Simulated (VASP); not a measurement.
MgSe: single point with PBEsol

MgSe:

```
Mg Se
1.0
     0.00000    2.93885    3.01007
     2.93885    0.00000    3.01007
     2.93885    2.93885    0.00000
Mg Se
1 1
Cartesian
  0.0000 0.0000 0.0000
  1.4694 1.4694 1.5050
```

* Program: VASP 6.6.1
* Task: single point
* Functional: PBEsol
* Potentials or basis: VASP PAW PBE potentials, release 64 (Mg, Se)
* Cutoff: 600 eV
* k mesh: 6 × 6 × 6
* Occupations: gaussian, width 0.01 eV
* Spin: no spin polarisation

```yaml
Pressure: 0.3 GPa
Band_gap_on_the_k_mesh: 2.52 eV
```

Stress tensor (GPa, compression positive):
```
0.43 0.00 0.00
0.00 0.43 0.00
0.00 0.00 0.01
```

Levels at points of the mesh, in eV from the valence-band top:
```csv
k point,band 1,band 2,band 3,band 4,band 5,band 6,band 7,band 8
"(0.00, 0.00, 0.00)",-11.68,-0.07,0.00,0.00,2.52,7.05,7.07,7.07
"(0.50, 0.00, 0.00)",-11.11,-3.31,-0.46,-0.33,4.13,6.75,6.96,8.03
"(0.50, 0.50, 0.00)",-10.94,-3.09,-1.08,-1.08,3.29,4.92,10.50,11.28
"(0.50, 0.00, 0.50)",-10.91,-2.98,-1.20,-1.19,3.24,4.74,10.74,10.96
```

Wall time 29 s on 1 thread of Intel Xeon 8259CL, on a shared host, peak memory 0.19 GiB.

Caveat: the PAW data sets were made with another functional, which shifts forces and pressure a little.
